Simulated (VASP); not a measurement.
Set up this calculation in VASP 6.6.1, as the native input.

* Task: single point
* Functional: PBE
* Dispersion: D3(BJ)
* Potentials or basis: VASP PAW PBE potentials, release 64 (Al, O, N, H)
* Cutoff: 520 eV
* k mesh: 1 × 1 × 1
* Occupations: gaussian, width 0.03 eV
* Spin: no spin polarisation
* Dipole correction: no
* Further INCAR settings: LREAL = Auto; ALGO = Normal; EDIFF = 1e-06; NBANDS = 186; NELMDL = -8

The structure of Al24H3NO36 lies in POSCAR:

```
Al24H3NO36
1.0
    9.5180000000      0.0000000000      0.0000000000
   -4.7590000000      8.2428300000      0.0000000000
    0.0000000000      0.0000000000     21.5063460000
Al O N H
24 36 1 3
Direct
    0.0000000000      0.0000000000      0.2169200000
    0.3358002900      0.1672011500      0.3027867900
   -0.0027706600     -0.0012721400      0.3547270200
    0.3333330000      0.1666670000      0.1162450000
    0.1666670000      0.3333330000      0.1941760000
    0.1676727600      0.3361102900      0.3166405400
    0.0000000000      0.5000000000      0.2169200000
    0.3343070000      0.6649978300      0.3054144400
   -0.0013319500      0.5001128000      0.3600771300
    0.3333330000      0.6666670000      0.1162450000
    0.1666670000      0.8333330000      0.1941760000
    0.1662396100      0.8333209200      0.3179337100
    0.5000000000      0.0000000000      0.2169200000
    0.8327108200      0.1672435900      0.3059597400
    0.5005405200      0.0004188800      0.3601464200
    0.8333330000      0.1666670000      0.1162450000
    0.6666670000      0.3333330000      0.1941760000
    0.6642880900      0.3349950800      0.3173118700
    0.5000000000      0.5000000000      0.2169200000
    0.8285008600      0.6644576800      0.3052058000
    0.5086276700      0.5095833300      0.3847239600
    0.8333330000      0.6666670000      0.1162450000
    0.6666670000      0.8333330000      0.1941760000
    0.6637188800      0.8294862400      0.3172398400
    0.1531200000      0.0000000000      0.1552100000
    0.0000000000      0.1531200000      0.1552100000
    0.3468800000      0.3468800000      0.1552100000
    0.4932547600      0.1751712000      0.3587620500
    0.3301127500      0.3255462400      0.3595748400
    0.1811061200      0.0088619500      0.3581070400
    0.0100035000      0.3350505000      0.2585933600
    0.1651517600      0.1760067100      0.2587824300
    0.3205161600      0.4862362400      0.2573731500
    0.1531200000      0.5000000000      0.1552100000
    0.0000000000      0.6531200000      0.1552100000
    0.3468800000      0.8468800000      0.1552100000
    0.4934250600      0.6708297500      0.3572032200
    0.3247872200      0.8198828100      0.3589141000
    0.1795057800      0.5049110500      0.3593674800
    0.0106086000      0.8365772700      0.2593335200
    0.1642435600      0.6759526200      0.2586839500
    0.3233161900      0.9878213800      0.2580046400
    0.6531200000      0.0000000000      0.1552100000
    0.5000000000      0.1531200000      0.1552100000
    0.8468800000      0.3468800000      0.1552100000
    0.9977430700      0.1774764200      0.3589220700
    0.8225270800      0.3198170500      0.3590699000
    0.6802477200      0.0037911700      0.3589555200
    0.5110058500      0.3325535600      0.2566008000
    0.6641737600      0.1750870100      0.2588031300
    0.8236899400      0.4887525700      0.2582477700
    0.6531200000      0.5000000000      0.1552100000
    0.5000000000      0.6531200000      0.1552100000
    0.8468800000      0.8468800000      0.1552100000
    0.9936741800      0.6757089900      0.3590032800
    0.8220573500      0.8177525500      0.3593097900
    0.6755509400      0.5049413300      0.3570979700
    0.5112040300      0.8355378300      0.2582598400
    0.6667777400      0.6796144800      0.2562096600
    0.8269891800      0.9905878600      0.2596705600
    0.4963184300      0.4936724800      0.4725935400
    0.3852975100      0.3244228000      0.4421473800
    0.4291308900      0.5330324700      0.4936438000
    0.5949080900      0.5350385100      0.4933856100
```

These files were run (other wordings do the same):

INCAR

```
PREC = Accurate ; ENCUT = 520
EDIFF = 1E-6 ; ISMEAR = 0
SIGMA = 0.03 ; LREAL = Auto
LASPH = T ; NELM = 120
ALGO = Normal ; ISIF = 2
LWAVE = F ; LCHARG = F
GGA = PE ; IVDW = 12
NBANDS = 186 ; GGA_COMPAT = F
NELMDL = -8
```

KPOINTS

```
Automatic mesh
0
Gamma
  1 1 1
```

Potentials or basis: VASP PAW PBE potentials, release 64 (Al, O, N, H).

Launch:

```console
$ cat potpaw_PBE.64/Al/POTCAR potpaw_PBE.64/O/POTCAR potpaw_PBE.64/N/POTCAR potpaw_PBE.64/H/POTCAR > POTCAR
$ mpirun -np 1 vasp_gam > vasp.out
```

Results of the run:

- Largest force: 6.994 eV/Å
- Dispersion energy per atom: -0.155 eV

Caveat: the k points lie up to 0.76 Å⁻¹ apart; there is no dipole correction, which matters where the two faces differ.

Wall time 24 min on 1 thread of Oxide Virtual Turin-like Processor, on a shared host, peak memory 1.5 GiB.
